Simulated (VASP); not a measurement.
A run of VASP 6.6.1 is set up as follows.

INCAR

```
SYSTEM = Na
ALGO     = Normal         ! electronic algorithm
EDIFF    = 1E-6           ! SCF threshold, eV
ENCUT    = 500            ! plane-wave cutoff, eV
GGA      = PS             ! functional
GGA_COMPAT= .FALSE.      
ISIF     = 2              ! what is computed and relaxed
ISMEAR   = 0              ! smearing method
LASPH    = .TRUE.         ! aspherical terms in the spheres
LCHARG   = .TRUE.         ! write CHGCAR
LELF     = .TRUE.         ! ELF
LREAL    = .FALSE.        ! projectors in reciprocal space
LVHAR    = .TRUE.       
LWAVE    = .FALSE.        ! write WAVECAR
NBANDS   = 10             ! bands
NELM     = 120            ! most SCF steps
PREC     = Accurate       ! precision mode
SIGMA    = 0.1            ! smearing width, eV
```

KPOINTS

```
k-points
0
G
  22 22 22
  0 0 0
```

Contents of POSCAR:

```
Na
1.0
    0.0000000000      1.6028700638      1.6028700638
    1.6028700638      0.0000000000      1.6028700638
    1.6028700638      1.6028700638      0.0000000000
Na
1
Direct
    0.0000000000      0.0000000000      0.0000000000
```

Potentials or basis: VASP PAW PBE potentials, release 64 (Na_pv).

Command:

```console
$ cat potpaw_PBE.64/Na_pv/POTCAR > POTCAR
$ mpirun -np 1 vasp_std > vasp.out
```

(1) Predict the band gap on the k mesh.

(2) Estimate the pressure.

## Answers

(1) zero (an odd number of electrons rules out a gap without spin polarisation).

(2) 201.8 GPa.

Caveat: the cell stands under pressure; the PAW data sets were made with another functional, which shifts forces and pressure a little.

The PBEsol single point behind this took 17 s of wall time on one MPI rank of Intel Xeon (Emerald Rapids). The host was shared with other jobs, which can slow a run.
